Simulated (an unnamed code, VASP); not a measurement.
**TiP2O2 in VASP and in the unnamed code**

INCAR

```
SYSTEM = TiP2O2
PREC     = Accurate       ! precision mode
ENCUT    = 600            ! plane-wave cutoff, eV
EDIFF    = 1E-7           ! SCF threshold, eV
ISMEAR   = 0              ! smearing method
SIGMA    = 0.1            ! smearing width, eV
LREAL    = .False.        ! projectors in reciprocal space
LASPH    = .True.         ! aspherical terms in the spheres
NELM     = 150            ! most SCF steps
ALGO     = Normal         ! electronic algorithm
ISIF     = 3              ! what is computed and relaxed
LWAVE    = .False.        ! write WAVECAR
LCHARG   = .False.        ! write CHGCAR
ISPIN    = 2              ! spin polarisation
MAGMOM   = 1 0 0 0 0      ! initial moments
LORBIT   = 11             ! projections on sites
LMAXMIX  = 4              ! l up to which the mixer works
GGA      = PE             ! functional
IVDW     = 12             ! dispersion correction
IBRION   = 2              ! ionic algorithm
NSW      = 90             ! ionic steps
EDIFFG   = -0.04          ! ionic threshold
```

The input KPOINTS:

```
Automatic mesh
0
Gamma
  6 6 2
  0 0 0
```

File POSCAR:

```
TiP2O2
1.0
    3.4411995000      0.0000000000      0.0000000000
   -1.7205997500      2.9801661900      0.0000000000
    0.0000000000      0.0000000000     11.4709756100
Ti P O
1 2 2
Direct
    0.0000000000      0.0000000000      0.5000000000
    0.3333333300      0.6666666700      0.9967136100
    0.6666666700      0.3333333300      0.0032863900
    0.0000000000      0.0000000000      0.2961995700
    0.0000000000      0.0000000000      0.7038004300
```

Input for the unnamed code:

```yaml
crystal:
  lattice:
    - [3.4411995, 0.0, 0.0]
    - [-1.72059975, 2.98016619, 0.0]
    - [0.0, 0.0, 11.47097561]
  atoms:
    - { symbol: Ti, position: [0.0, 0.0, 0.5], spin: 1.0 }
    - { symbol: P, position: [0.33333333, 0.66666667, 0.99671361] }
    - { symbol: P, position: [0.66666667, 0.33333333, 0.00328639] }
    - { symbol: O, position: [0.0, 0.0, 0.29619957] }
    - { symbol: O, position: [0.0, 0.0, 0.70380043] }
basis:
  ecutwfc: 420
kpoints:
  mp_grid: { grid: [6, 6, 2] }
hamiltonian:
  xc: pbe
  dispersion: d3bj
scf:
  occupations: { method: gaussian, width: 0.1 }
  lower_state_search: "off"
output:
  forces: true
  stress: true
  eigenvalues: true
  populations: true
magnetization:
  spin_polarized: true
relax:
  adjacent_minimum: "off"
  f_tol: 0.04
  max_steps: 70
  cell: { stress_tol: 0.4 }
```

Alike in both runs: task relaxation of cell and atoms; functional PBE; dispersion D3(BJ); k mesh 6 × 6 × 2; occupations gaussian, width 0.1 eV; collinear spin.

|  | VASP | unnamed code |
| --- | --- | --- |
| version | VASP 6.6.1 | unnamed code |
| potentials or method | VASP PAW PBE potentials, release 64 (Ti_sv, P, O) | scalar-relativistic, plane waves, PAW |
| plane-wave cutoff (eV) | 600 | 420 |
| valence electrons in the cell | 34 | 34 |

```tsv
	VASP	unnamed code	unnamed code less VASP
gap on the k mesh at the Fermi level, each at its own relaxed structure (eV)	none	none	-
net moment per atom (μB)	0.00	0.00	0.000
relaxed volume (Å³/atom)	13.46	13.51	+0.041
relaxed length of the cell vector where the two differ most in proportion (Å)	3.152	3.158	+0.0058
```

A gap of «none» marks a metal or a gap that the smearing closes. The unnamed code's warnings: seeded moment not kept.

Noted on VASP's run: the volume moved by over 15 %.

Time and hardware:

|  | VASP | unnamed code |
| --- | --- | --- |
| wall time | not given | 260 s |
| run on | 1 core | 1 thread |
| processor | Intel Xeon Platinum 8259CL (Skylake/Cascade Lake) | Intel Xeon at 2.5 GHz (Skylake/Cascade Lake) |
| launch command | `mpirun -np 1 vasp_std > vasp.out` | `dft run input.yaml --threads 1 --pin off --max-ram 2560MiB --backend cpu --events-out ev --progress --plain --runs-dir out` |

Each run was timed once on a host shared with other jobs, which can slow it. The unnamed code's time covers its whole relaxation, of 17 steps. The unnamed code was a development build.
